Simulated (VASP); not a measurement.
# Ge in VASP: single point with PBE

Aim: the single point of Ge with PBE.

Program: VASP 6.6.1. These are calculated values, not measurements. Logs are shortened: lines on timing, memory, paths and dates and some standing lists are left out, and cuts for length are marked.

## (1) The cell of the first run

The cell holds a sheet with vacuum, 2 atoms: a = 4.044 Å, b = 4.044 Å, c = 25.160 Å, α = 90.00°, β = 90.00°, γ = 120.00°.

## (2) Single point, PBE

The input, INCAR:

```
SYSTEM = Ge
PREC     = Accurate       ! precision mode
ENCUT    = 410            ! plane-wave cutoff, eV
EDIFF    = 1E-6           ! SCF threshold, eV
ISMEAR   = 0              ! smearing method
SIGMA    = 0.03           ! smearing width, eV
LREAL    = .False.        ! projectors in reciprocal space
LASPH    = .True.         ! aspherical terms in the spheres
NELM     = 120            ! most SCF steps
ALGO     = Normal         ! electronic algorithm
ISIF     = 2              ! what is computed and relaxed
LWAVE    = .False.        ! write WAVECAR
LCHARG   = .True.         ! write CHGCAR
LDIPOL   = .True.       
IDIPOL   = 3            
DIPOL    = 0.5 0.5 0.292
GGA      = PE             ! functional
LELF     = .True.         ! ELF
LVHAR    = .True.       
LVACPOTAV= .True.       
NBANDS   = 21             ! bands
GGA_COMPAT= .False.      
NELMDL   = -8
```

The input, KPOINTS:

```
Automatic mesh
0
Gamma
  12 12 1
  0 0 0
```

The input, POSCAR:

```
Ge
1.0
    4.0436245729      0.0000000000      0.0000000000
   -2.0218122865      3.5018816035      0.0000000000
    0.0000000000      0.0000000000     25.1599999975
Ge
2
Direct
    0.3333333333      0.6666666667      0.2782496614
    0.6666666667      0.3333333333      0.3052161574
```

Potentials or basis: VASP PAW PBE potentials, release 64 (Ge_d).

Run with:

```console
$ cat potpaw_PBE.64/Ge_d/POTCAR > POTCAR
$ mpirun -np 1 vasp_std > vasp.out
```

OUTCAR:

```text
SYSTEM = Ge
   PREC = Accurate
   ENCUT = 410
   EDIFF = 1E-6
   ISMEAR = 0
   LREAL = .False.
   LASPH = .True.
   NELM = 120
   ISIF = 2
   GGA = PE
   NELMDL = -8

 ion  position               nearest neighbor table
   1  0.333  0.667  0.278-   2 2.43   2 2.43   2 2.43
   2  0.667  0.333  0.305-   1 2.43   1 2.43   1 2.43

  LATTYP: Found a hexagonal cell.
 ALAT       =     4.0436245729
 C/A-ratio  =     6.2221404445

  Lattice vectors:

 A1 = (   4.0436245729,   0.0000000000,   0.0000000000)
 A2 = (  -2.0218122865,   3.5018816035,   0.0000000000)
 A3 = (   0.0000000000,   0.0000000000,  25.1599999975)

Analysis of symmetry for initial positions (statically):
=====================================================================
 Subroutine PRICEL returns:
 Original cell was already a primitive cell.

 Routine SETGRP: Setting up the symmetry group for a
 hexagonal supercell.

 Subroutine GETGRP returns: Found 12 space group operations
 (whereof  6 operations were pure point group operations)
 out of a pool of 24 trial point group operations.

The static configuration has the point symmetry C_3v.
 The point group associated with its full space group is D_3d.

Analysis of symmetry for dynamics (positions and initial velocities):
=====================================================================
 Subroutine PRICEL returns:
 Original cell was already a primitive cell.

 Routine SETGRP: Setting up the symmetry group for a
 hexagonal supercell.

 Subroutine GETGRP returns: Found 12 space group operations
 (whereof  6 operations were pure point group operations)
 out of a pool of 24 trial point group operations.

The dynamic configuration has the point symmetry C_3v.
 The point group associated with its full space group is D_3d.

 Subroutine INISYM returns: Found 12 space group operations
 (whereof  6 operations are pure point group operations),
 and found     1 'primitive' translations

----------------------------------------------------------------------------------------

                                     Primitive cell

  volume of cell :     356.2730

  direct lattice vectors                    reciprocal lattice vectors
     4.043624573  0.000000000  0.000000000     0.247302879  0.142780384  0.000000000
    -2.021812286  3.501881604  0.000000000     0.000000000  0.285560768  0.000000000
     0.000000000  0.000000000 25.159999998     0.000000000  0.000000000  0.039745628

  length of vectors
     4.043624573  4.043624573 25.159999998     0.285560768  0.285560768  0.039745628

  position of ions in fractional coordinates (direct lattice)
     0.333333333  0.666666667  0.278249661
[... 77 lines left out ...]
   NFREE  =      0    steps in history (QN), initial steepest desc. (CG)
   ISIF   =      2    stress and relaxation
   ISYM   =      2    0-nonsym 1-usesym 2-fastsym
   POTIM  = 0.5000    time-step for ionic-motion
   TEBEG  =    0.0;   TEEND  =   0.0 temperature during run
   PSTRESS=    0.0 pullay stress
   NELECT =      28.0000    total number of electrons
   NUPDOWN=      -1.0000    fix difference up-down
   EMIN   =  10.00;   EMAX   =-10.00  energy-range for DOS
   EFERMI =   0.00;   METHOD = LEGACY
   ISMEAR =     0;   SIGMA  =   0.03  broadening in eV -4-tet -1-fermi 0-gaus
   EFERMI_NEDOS =   21; number of points for ismear=-14 and -15
   IALGO  =     38    algorithm
   IMIX   =      4    mixing-type and parameters
     AMIX     =   0.40;   BMIX     =  1.00
     AMIX_MAG =   1.60;   BMIX_MAG =  1.00
  volume/ion in A,a.u.               =     178.14      1202.12
  Fermi-wavevector in a.u.,A,eV,Ry     =   0.701240  1.325151  6.690491  0.491737
  Thomas-Fermi vector in A             =   1.785612
   LORBIT       =      0    0 simple, 1 ext, 2 COOP (PROOUT), +10 PAW based schemes
   GGA     = PE    functional components
   LHFCALC =     F    Hartree Fock is set to
   AEXX    =    0.0000 exact exchange contribution
   IVDW    =     0    specifies the selected vdW correction
   LEPSILON=     F    determine dielectric tensor
   LRPA    =     F    only Hartree local field effects (RPA)
 non-spin polarized calculation
 Gauss-broadening in eV      SIGMA  =   0.03
  energy-cutoff  :      410.00
  volume of cell :      356.27
 maximum number of plane-waves:      6755
 NGX is ok and might be reduce to    28

 dipolmoment           0.000000      0.000000     -0.000002 electrons x Angstroem

 number of electron      27.9999978 magnetization

 dipolmoment           0.000000      0.000000      0.000000 electrons x Angstroem

 Free energy of the ion-electron system (eV)
  ---------------------------------------------------
  ext. energy  EPLUGINS =         0.00000000
  ---------------------------------------------------
  free energy    TOTEN  =        -8.07675190 eV

  energy without entropy =       -8.07628175  energy(sigma->0) =       -8.07651683

 E-fermi :  -3.3016     XC(G=0):  -1.8240

 val. band max:       -3.3015911547   @ k =   0.3333   0.3333   0.0000
 cond. band min:      -3.3015910759   @ k =   0.3333   0.3333   0.0000
 fundamental gap:      0.0000000788
 Fermi energy:        -3.3015911153

 k-point     1 :       0.0000    0.0000    0.0000
  band No.  band energies     occupation
      1     -27.8184      2.00000
      2     -27.8184      2.00000
      3     -27.7714      2.00000
      4     -27.7711      2.00000
      5     -27.7711      2.00000
      6     -27.7018      2.00000
[... 445 lines left out ...]
     20       3.5463      0.00000
     21       3.7270      0.00000

------------------------ aborting loop because EDIFF is reached ----------------------------------------

  FORCE on cell =-STRESS in cart. coord.  units (eV):
  Direction    XX          YY          ZZ          XY          YZ          ZX
  --------------------------------------------------------------------------------------
  -------------------------------------------------------------------------------------
  Total       -0.1250028     -0.1250028     -0.1094803      0.0000000      0.0000000      0.0000000
  in kB       -0.5621437     -0.5621437     -0.4923382      0.0000000      0.0000000      0.0000000
  external PRESSURE =      -0.5388752 kB  Pullay stress =       0.0000000 kB

 VOLUME and BASIS-vectors are now :
 -----------------------------------------------------------------------------
  energy-cutoff  :      410.00
  volume of cell :      356.27
      direct lattice vectors                 reciprocal lattice vectors
     4.043624573  0.000000000  0.000000000     0.247302879  0.142780384  0.000000000
    -2.021812286  3.501881604  0.000000000     0.000000000  0.285560768  0.000000000
     0.000000000  0.000000000 25.159999998     0.000000000  0.000000000  0.039745628

 POSITION                                       TOTAL-FORCE (eV/Angst)
 -----------------------------------------------------------------------------------
     -0.00000      2.33459      7.00076         0.000000      0.000000     -0.001204
      2.02181      1.16729      7.67924        -0.000000      0.000000      0.001204
 -----------------------------------------------------------------------------------
    total drift:                               -0.000000      0.000000     -0.000080

  FREE ENERGIE OF THE ION-ELECTRON SYSTEM (eV)
  ---------------------------------------------------
  free  energy   TOTEN  =        -8.0767519049 eV

  energy  without entropy=       -8.0762817469  energy(sigma->0) =       -8.07651683

 vacuum level on the upper side and lower side of the slab         1.166         1.166
```

OSZICAR:

```text
N       E                     dE             d eps       ncg     rms          rms(c)
DAV:   1     0.147080918258E+03    0.14708E+03   -0.12949E+04   958   0.118E+03
DAV:   2     0.779606488224E+01   -0.13928E+03   -0.13649E+03  1072   0.250E+02
DAV:   3    -0.748960466958E+01   -0.15286E+02   -0.15240E+02  1028   0.105E+02
DAV:   4    -0.819436651310E+01   -0.70476E+00   -0.70438E+00   987   0.258E+01
[... 15 lines left out ...]
DAV:  20    -0.807673245344E+01   -0.48170E-05   -0.43216E-07   847   0.107E-02    0.861E-04
DAV:  21    -0.807674672211E+01   -0.14269E-04   -0.64540E-07   744   0.407E-03    0.375E-04
DAV:  22    -0.807675001843E+01   -0.32963E-05   -0.87468E-08   762   0.187E-03    0.241E-04
DAV:  23    -0.807675172469E+01   -0.17063E-05   -0.42354E-08   706   0.933E-04    0.157E-04
DAV:  24    -0.807675190486E+01   -0.18017E-06   -0.69187E-09   683   0.119E-03
   1 F= -.80767519E+01 E0= -.80765168E+01  d E =-.470158E-03
```

Wall time 2.6 min (1 thread of Intel Xeon 8481C, shared host); peak memory 0.37 GiB.

Results:

```
Free energy            : -8.0768 eV
Band gap on the k mesh : zero (filled and empty bands touch)
```

Levels at points of the mesh, in eV from the Fermi level:
```csv
k point,band 10,band 11,band 12,band 13,band 14,band 15,band 16,band 17,band 18,band 19
"(0.00, 0.00, 0.00)",-24.25,-11.26,-3.52,-0.49,-0.49,0.46,2.32,3.86,3.86,4.24
"(0.50, 0.00, 0.00)",-24.20,-9.24,-7.41,-2.01,-1.16,0.69,1.62,5.45,6.34,6.93
```
